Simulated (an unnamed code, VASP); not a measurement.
B2P3: VASP beside the unnamed code

File INCAR:

```
SYSTEM = B2P3
PREC = Accurate ; ENCUT = 600
EDIFF = 1E-7 ; ISMEAR = 0
SIGMA = 0.1 ; LREAL = .False.
LASPH = .True. ; NELM = 60
ALGO = Normal ; ISIF = 3
LWAVE = .False. ; LCHARG = .False.
GGA = PE ; IBRION = 2
NSW = 90 ; EDIFFG = -0.04
```

KPOINTS

```
regular mesh
0
Gamma
  6 6 4
  0 0 0
```

The input POSCAR:

```
B2P3
1.0
    2.4974610700     -2.8040304000      0.0000000000
    2.4974610700      2.8040304000      0.0000000000
    0.0000000000      0.0000000000      5.2797191700
B P
2 3
Direct
    0.0000000000      0.0000000000      0.2652413400
    0.0000000000      0.0000000000      0.7347586600
    0.1909945800      0.8090054200      0.5000000000
    0.8090054200      0.1909945800      0.5000000000
    0.0000000000      0.0000000000      0.0000000000
```

Input for the unnamed code:

```yaml
crystal:
  lattice:
    - [2.49746107, -2.8040304, 0.0]
    - [2.49746107, 2.8040304, 0.0]
    - [0.0, 0.0, 5.27971917]
  atoms:
    - { symbol: B, position: [0.0, 0.0, 0.26524134] }
    - { symbol: B, position: [0.0, 0.0, 0.73475866] }
    - { symbol: P, position: [0.19099458, 0.80900542, 0.5] }
    - { symbol: P, position: [0.80900542, 0.19099458, 0.5] }
    - { symbol: P, position: [0.0, 0.0, 0.0] }
basis:
  ecutwfc: 420
kpoints:
  mp_grid: { grid: [6, 6, 4] }
hamiltonian:
  xc: pbe
scf:
  occupations: { method: gaussian, width: 0.1 }
  lower_state_search: "off"
output:
  forces: true
  stress: true
  eigenvalues: true
relax:
  adjacent_minimum: "off"
  f_tol: 0.04
  max_steps: 70
  cell: { stress_tol: 0.4 }
```

Alike in both runs: task relaxation of cell and atoms; functional PBE; k mesh 6 × 6 × 4; occupations gaussian, width 0.1 eV; no spin polarisation.

|  | VASP | unnamed code |
| --- | --- | --- |
| version | VASP 6.6.1 | unnamed code |
| potentials or method | VASP PAW PBE potentials, release 64 (B, P) | scalar-relativistic, plane waves, PAW |
| plane-wave cutoff (eV) | 600 | 420 |
| valence electrons in the cell | 21 | 21 |

|  | VASP | unnamed code | unnamed code less VASP |
| --- | --- | --- | --- |
| gap on the k mesh at the Fermi level, each at its own relaxed structure (eV) | none | none | - |
| relaxed volume (Å³/atom) | 17.73 | 17.77 | +0.037 |
| relaxed length of the cell vector where the two differ most in proportion (Å) | 3.777 | 3.781 | +0.0044 |

A gap of «none» marks a metal or a gap that the smearing closes.

Noted on VASP's run: the volume moved by over 15 %.

Cost of the runs:

- unnamed code: 40 s of wall time on 1 thread of an Arm Neoverse V1, started by `dft run input.yaml --threads 1 --pin off --max-ram 2560MiB --backend cpu --events-out ev --progress --plain --runs-dir out`.

Each run was timed once on a shared host, so it is rough. The unnamed code's time covers its whole relaxation, of 10 steps. The unnamed code was a development build. These times show the scale of the cost.
